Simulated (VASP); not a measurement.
Input of a VASP 6.6.1 run:

The input INCAR:

```
PREC = Accurate ; ENCUT = 700
EDIFF = 1E-6 ; ISMEAR = -1
SIGMA = 0.5 ; LREAL = F
LASPH = T ; NELM = 120
ALGO = Normal ; ISIF = 2
LWAVE = F ; LCHARG = F
GGA = PE ; NBANDS = 38
GGA_COMPAT = F
```

Contents of KPOINTS:

```
Automatic mesh
0
Gamma
  9 9 12
```

POSCAR

```
IrO2
1.0
    4.5612760961      0.0000000000      0.0000000000
    0.0000000000      4.5612760961      0.0000000000
    0.0000000000      0.0000000000      3.1890623694
Ir O
2 4
Direct
    0.5000000000      0.5000000000      0.5000000000
    0.0000000000      0.0000000000      0.0000000000
    0.6918571909      0.6918571909      0.0000000000
    0.8081428091      0.1918571909      0.5000000000
    0.3081428091      0.3081428091      0.0000000000
    0.1918571909      0.8081428091      0.5000000000
```

Potentials or basis: VASP PAW PBE potentials, release 64 (Ir_sv_GW, O).

The run is started by

```console
$ cat potpaw_PBE.64/Ir_sv_GW/POTCAR potpaw_PBE.64/O/POTCAR > POTCAR
$ mpirun -np 1 vasp_std > vasp.out
```

**Question.** Predict the band gap on the k mesh.

**Answer.** Zero (bands 29 and 30 overlap by 0.92 eV).

**Question.** Estimate the pressure.

**Answer.** -0.3 GPa.

**Question.** Estimate the largest force.

**Answer.** 0.009 eV/Å.

Forces in eV/Å, atoms in the order of the input:
```
Ir   0.000  0.000  0.000
Ir   0.000  0.000  0.000
O    0.006  0.006  0.000
O   -0.006  0.006  0.000
O   -0.006 -0.006  0.000
O    0.006 -0.006  0.000
```

Caveat: so wide a smearing shifts energies and pressures; spin-orbit coupling is left out, which moves the levels of the heavy elements.

Run time: the PBE single point behind this (6 atoms in its input) took 3.1 min of wall time on one MPI rank of Intel Xeon Platinum 8559C (Emerald Rapids). The host was shared, so the time is rough.
